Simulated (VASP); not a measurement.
# CdPtC2N2 (P-1) in VASP: further runs

CdPtC2N2 is run at these levels: PBE; tasks: single point, relaxation of cell and atoms.

All numbers are computed with VASP 6.6.1; they aren't measurements. Logs are shortened: lines on timing, memory, paths and dates and some standing lists are left out, and cuts for length are marked.

## (1) The cell of the first run

The typed cell holds 6 atoms: a = 4.068 Å, b = 4.613 Å, c = 8.376 Å, α = 76.81°, β = 85.32°, γ = 70.09°.

## (2) Single point, PBE

Contents of INCAR:

```
SYSTEM = CdPtC2N2
ALGO     = Normal         ! electronic algorithm
EDIFF    = 1E-6           ! SCF threshold, eV
ENCUT    = 520            ! plane-wave cutoff, eV
GGA      = PE             ! functional
ISIF     = 2              ! what is computed and relaxed
ISMEAR   = 0              ! smearing method
LASPH    = .True.         ! aspherical terms in the spheres
LCHARG   = .False.        ! write CHGCAR
LREAL    = .False.        ! projectors in reciprocal space
LWAVE    = .False.        ! write WAVECAR
NBANDS   = 29             ! bands
NELM     = 80             ! most SCF steps
PREC     = Accurate       ! precision mode
SIGMA    = 0.1            ! smearing width, eV
```

Contents of KPOINTS:

```
k-points
0
Gamma
  4 4 2
  0 0 0
```

Contents of POSCAR:

```
CdPtC2N2
1.0
    4.0679659400      0.0000000000      0.0000000000
    1.5708469600      4.3371149700      0.0000000000
    0.6830473000      1.7845939000      8.1548312900
Cd Pt C N
1 1 2 2
Direct
    0.0000000000      0.0000000000      0.0000000000
    0.5000000000      0.5000000000      0.5000000000
    0.8067973400      0.1932026600      0.1932026600
    0.1932026600      0.8067973400      0.8067973400
    0.6938302600      0.3061697400      0.3061697400
    0.3061697400      0.6938302600      0.6938302600
```

Potentials or basis: VASP PAW PBE potentials, release 64 (Cd, Pt, C, N).

Launch:

```bash
$ cat potpaw_PBE.64/Cd/POTCAR potpaw_PBE.64/Pt/POTCAR potpaw_PBE.64/C/POTCAR potpaw_PBE.64/N/POTCAR > POTCAR
$ mpirun -np 1 vasp_std > vasp.out
```

OUTCAR:

```text
SYSTEM = CdPtC2N2
   EDIFF = 1E-6
   ENCUT = 520
   GGA = PE
   ISIF = 2
   ISMEAR = 0
   LASPH = .True.
   LREAL = .False.
   NELM = 80
   PREC = Accurate

 ion  position               nearest neighbor table
   1  0.000  0.000  0.000-   3 2.00   4 2.00
   2  0.500  0.500  0.500-   5 2.01   6 2.01
   3  0.807  0.193  0.193-   5 1.17   1 2.00
   4  0.193  0.807  0.807-   6 1.17   1 2.00
   5  0.694  0.306  0.306-   3 1.17   2 2.01
   6  0.306  0.694  0.694-   4 1.17   2 2.01

  LATTYP: Found a triclinic cell.
 ALAT       =     4.0679659400
 B/A-ratio  =     2.7544482013
 C/A-ratio  =     1.1339381962
 COS(alpha) =     0.0060969120
 COS(beta)  =     0.3405392564
 COS(gamma) =     0.6468657984

  Lattice vectors:

 A1 = (  -4.0679659400,   0.0000000000,   0.0000000000)
 A2 = (  -7.2481322200,   2.5525210700,  -8.1548312900)
 A3 = (  -1.5708469600,  -4.3371149700,   0.0000000000)

Analysis of symmetry for initial positions (statically):
=====================================================================
 Subroutine PRICEL returns:
 Original cell was already a primitive cell.

 Routine SETGRP: Setting up the symmetry group for a
 triclinic supercell.

 Subroutine GETGRP returns: Found  2 space group operations
 (whereof  2 operations were pure point group operations)
 out of a pool of  2 trial point group operations.

The static configuration has the point symmetry S_2 .

Analysis of symmetry for dynamics (positions and initial velocities):
=====================================================================
 Subroutine PRICEL returns:
 Original cell was already a primitive cell.

 Routine SETGRP: Setting up the symmetry group for a
 triclinic supercell.

 Subroutine GETGRP returns: Found  2 space group operations
 (whereof  2 operations were pure point group operations)
 out of a pool of  2 trial point group operations.

The dynamic configuration has the point symmetry S_2 .

 Subroutine INISYM returns: Found  2 space group operations
 (whereof  2 operations are pure point group operations),
 and found     1 'primitive' translations

----------------------------------------------------------------------------------------

                                     Primitive cell

  volume of cell :     143.8776

  direct lattice vectors                    reciprocal lattice vectors
     4.067965940  0.000000000  0.000000000     0.245823100 -0.089033948 -0.001106015
     1.570846960  4.337114970  0.000000000     0.000000000  0.230568017 -0.050457240
     0.683047300  1.784593900  8.154831290     0.000000000  0.000000000  0.122626694

  length of vectors
     4.067965940  4.612821960  8.375715036     0.261452221  0.236024456  0.122626694

  position of ions in fractional coordinates (direct lattice)
     0.000000000  0.000000000  0.000000000
     0.500000000  0.500000000  0.500000000
     0.806797340  0.193202660  0.193202660
     0.193202660  0.806797340  0.806797340
     0.693830260  0.306169740  0.306169740
     0.306169740  0.693830260  0.693830260

  ion indices of the primitive-cell ions
   primitive index   ion index
                 1           1
                 2           2
                 3           3
                 4           4
                 5           5
                 6           6

----------------------------------------------------------------------------------------

 KPOINTS: k-points

Automatic generation of k-mesh.
 Grid dimensions read from file:
 generate k-points for:    4    4    2

 Generating k-lattice:

  Cartesian coordinates                     Fractional coordinates (reciprocal lattice)
     0.061455775 -0.022258487 -0.000276504     0.250000000 -0.000000000 -0.000000000
     0.000000000  0.057642004 -0.012614310     0.000000000  0.250000000  0.000000000
     0.000000000  0.000000000  0.061313347     0.000000000  0.000000000  0.500000000

  Length of vectors
     0.065363055  0.059006114  0.061313347

  Shift w.r.t. Gamma in fractional coordinates (k-lattice)
     0.000000000  0.000000000  0.000000000

 Subroutine IBZKPT returns following result:
 ===========================================

 Found     20 irreducible k-points:

 Following reciprocal coordinates:
            Coordinates               Weight
  0.000000  0.000000  0.000000      1.000000
  0.250000  0.000000  0.000000      2.000000
  0.500000  0.000000  0.000000      1.000000
  0.000000  0.250000  0.000000      2.000000
  0.250000  0.250000  0.000000      2.000000
  0.500000  0.250000  0.000000      2.000000
[... 12 lines left out ...]
  0.250000  0.500000  0.500000      2.000000
  0.500000  0.500000  0.500000      1.000000
   k-points           NKPTS =     20   k-points in BZ     NKDIM =     20   number of bands    NBANDS=     29
   number of dos      NEDOS =    301   number of ions     NIONS =      6
   total plane-waves  NPLWV =  69120
   dimension x,y,z NGX =    30 NGY =   36 NGZ =   64
   dimension x,y,z NGXF=    60 NGYF=   72 NGZF=  128
   ions per type =               1   1   2   2
   NGX,Y,Z   is equivalent  to a cutoff of  12.26, 12.97, 12.70 a.u.
   NGXF,Y,Z  is equivalent  to a cutoff of  24.52, 25.95, 25.41 a.u.
 SYSTEM =  CdPtC2N2
   PREC   = accura    normal or accurate (medium, high low for compatibility)
   ISTART =      0    job   : 0-new  1-cont  2-samecut
   ICHARG =      2    charge: 1-file 2-atom 10-const
   ISPIN  =      1    spin polarized calculation?
   LNONCOLLINEAR =      F non collinear calculations
   LSORBIT =      F    spin-orbit coupling
   LASPH  =      T    aspherical Exc in radial PAW
   ENCUT  =  520.0 eV  38.22 Ry    6.18 a.u.   7.56  8.58 15.57*2*pi/ulx,y,z
   NELM   =     80;   NELMIN=  2; NELMDL= -5     # of ELM steps
   EDIFF  = 0.1E-05   stopping-criterion for ELM
   LREAL  =      F    real-space projection
   EDIFFG = 0.1E-04   stopping-criterion for IOM
   NSW    =      0    number of steps for IOM
   IBRION =     -1    ionic relax: 0-MD 1-quasi-New 2-CG
   NFREE  =      0    steps in history (QN), initial steepest desc. (CG)
   ISIF   =      2    stress and relaxation
   ISYM   =      2    0-nonsym 1-usesym 2-fastsym
   POTIM  = 0.5000    time-step for ionic-motion
   TEBEG  =    0.0;   TEEND  =   0.0 temperature during run
   PSTRESS=    0.0 pullay stress
   NELECT =      40.0000    total number of electrons
   NUPDOWN=      -1.0000    fix difference up-down
   EMIN   =  10.00;   EMAX   =-10.00  energy-range for DOS
   EFERMI =   0.00;   METHOD = LEGACY
   ISMEAR =     0;   SIGMA  =   0.10  broadening in eV -4-tet -1-fermi 0-gaus
   EFERMI_NEDOS =   21; number of points for ismear=-14 and -15
   IALGO  =     38    algorithm
   IMIX   =      4    mixing-type and parameters
     AMIX     =   0.40;   BMIX     =  1.00
     AMIX_MAG =   1.60;   BMIX_MAG =  1.00
  volume/ion in A,a.u.               =      23.98       161.82
  Fermi-wavevector in a.u.,A,eV,Ry     =   1.068473  2.019122 15.532895  1.141636
  Thomas-Fermi vector in A             =   2.204123
   LORBIT       =      0    0 simple, 1 ext, 2 COOP (PROOUT), +10 PAW based schemes
   GGA     = PE    functional components
   LHFCALC =     F    Hartree Fock is set to
   AEXX    =    0.0000 exact exchange contribution
   IVDW    =     0    specifies the selected vdW correction
   LEPSILON=     F    determine dielectric tensor
   LRPA    =     F    only Hartree local field effects (RPA)
 non-spin polarized calculation
 Gauss-broadening in eV      SIGMA  =   0.10
  energy-cutoff  :      520.00
  volume of cell :      143.88
 maximum number of plane-waves:      3900
   NGX = 15   NGY = 17   NGZ = 31

 number of electron      39.9999993 magnetization

 Free energy of the ion-electron system (eV)
  ---------------------------------------------------
  ext. energy  EPLUGINS =         0.00000000
  ---------------------------------------------------
  free energy    TOTEN  =       -37.56507374 eV

  energy without entropy =      -37.55430945  energy(sigma->0) =      -37.55969159

 E-fermi :   0.5784     XC(G=0):  -7.6550

 val. band max:        0.5601729954   @ k =   0.5000   0.5000   0.0000
 cond. band min:       0.5812989204   @ k =   0.5000   0.5000   0.5000
 fundamental gap:      0.0211259250
 Fermi energy:         0.5784006089

 k-point     1 :       0.0000    0.0000    0.0000
  band No.  band energies     occupation
      1     -18.6820      2.00000
      2     -18.5784      2.00000
      3     -11.5450      2.00000
      4      -9.8238      2.00000
      5      -9.7963      2.00000
      6      -9.6429      2.00000
[... 21 lines left out ...]
     28       6.6393      0.00000
     29       7.4435      0.00000

 k-point     2 :       0.2500    0.0000    0.0000
  band No.  band energies     occupation
      1     -18.6598      2.00000
      2     -18.5749      2.00000
      3     -11.5145      2.00000
      4      -9.8229      2.00000
      5      -9.7988      2.00000
      6      -9.6125      2.00000
[... 21 lines left out ...]
     28       6.3768      0.00000
     29       6.7722      0.00000

 k-point     3 :       0.5000    0.0000    0.0000
  band No.  band energies     occupation
      1     -18.6346      2.00000
      2     -18.5741      2.00000
      3     -11.4835      2.00000
      4      -9.8350      2.00000
      5      -9.7927      2.00000
      6      -9.6277      2.00000
[... 21 lines left out ...]
     28       6.1339      0.00000
     29       6.3386      0.00000

 k-point     4 :       0.0000    0.2500    0.0000
  band No.  band energies     occupation
      1     -18.6669      2.00000
      2     -18.5824      2.00000
      3     -11.5198      2.00000
      4      -9.8088      2.00000
      5      -9.7905      2.00000
      6      -9.6470      2.00000
[... 469 lines left out ...]
     28       5.9242      0.00000
     29       6.8423      0.00000

 k-point    19 :       0.2500    0.5000    0.5000
  band No.  band energies     occupation
      1     -18.6444      2.00000
      2     -18.5746      2.00000
      3     -11.5167      2.00000
      4      -9.8060      2.00000
      5      -9.7964      2.00000
      6      -9.6154      2.00000
[... 21 lines left out ...]
     28       6.2381      0.00000
     29       6.5190      0.00000

 k-point    20 :       0.5000    0.5000    0.5000
  band No.  band energies     occupation
      1     -18.6306      2.00000
      2     -18.5697      2.00000
      3     -11.4918      2.00000
      4      -9.8293      2.00000
      5      -9.8017      2.00000
      6      -9.6183      2.00000
[... 21 lines left out ...]
     28       6.1175      0.00000
     29       6.2673      0.00000

------------------------ aborting loop because EDIFF is reached ----------------------------------------

  FORCE on cell =-STRESS in cart. coord.  units (eV):
  Direction    XX          YY          ZZ          XY          YZ          ZX
  --------------------------------------------------------------------------------------
  -------------------------------------------------------------------------------------
  Total       -0.5718509     -0.8087440     -3.9753452      0.3848957     -1.6855411      0.4536647
  in kB       -6.3679577     -9.0059277    -44.2682352      4.2860819    -18.7696726      5.0518720
  external PRESSURE =     -19.8807069 kB  Pullay stress =       0.0000000 kB

 VOLUME and BASIS-vectors are now :
 -----------------------------------------------------------------------------
  energy-cutoff  :      520.00
  volume of cell :      143.88
      direct lattice vectors                 reciprocal lattice vectors
     4.067965940  0.000000000  0.000000000     0.245823100 -0.089033948 -0.001106015
     1.570846960  4.337114970  0.000000000     0.000000000  0.230568017 -0.050457240
     0.683047300  1.784593900  8.154831290     0.000000000  0.000000000  0.122626694

 POSITION                                       TOTAL-FORCE (eV/Angst)
 -----------------------------------------------------------------------------------
      0.00000      0.00000      0.00000        -0.000000      0.000000      0.000000
      3.16093      3.06085      4.07742        -0.000000      0.000000      0.000000
      3.71748      1.18273      1.57554        -0.084268      0.239249      0.164171
      2.60438      4.93898      6.57930         0.084268     -0.239249     -0.164171
      3.51255      1.87428      2.49676        -0.432837      1.519815      1.920780
      2.80931      4.24743      5.65807         0.432837     -1.519815     -1.920780
 -----------------------------------------------------------------------------------
    total drift:                               -0.000000      0.000000     -0.000000

  FREE ENERGIE OF THE ION-ELECTRON SYSTEM (eV)
  ---------------------------------------------------
  free  energy   TOTEN  =       -37.5650737353 eV

  energy  without entropy=      -37.5543094498  energy(sigma->0) =      -37.55969159
```

It took 72 s on 1 thread of AMD EPYC 7R13 (Zen 3), shared host; peak memory 0.27 GiB.

What came out:

- Free energy: -37.5651 eV
- Pressure: -2.0 GPa
- Largest force: 2.487 eV/Å
- Band gap on the k mesh: zero (bands 20 and 21 overlap by 0.08 eV)

Forces in eV/Å, atoms in the order of the input:
```
Cd   0.000  0.000  0.000
Pt   0.000  0.000  0.000
C   -0.084  0.239  0.164
C    0.084 -0.239 -0.164
N   -0.433  1.520  1.921
N    0.433 -1.520 -1.921
```

Stress tensor (GPa, compression positive):
```
-0.64  0.43  0.51
 0.43 -0.90 -1.88
 0.51 -1.88 -4.43
```

Caveat: the k points lie up to 0.41 Å⁻¹ apart; spin-orbit coupling is left out, which moves the levels of the heavy elements; forces of over 1 eV/Å act on the atoms, so gaps and moduli don't describe the material at rest.

[end of part 1 of 2]

The gap in the log of VASP goes by the Fermi energy; the results here count the filled bands.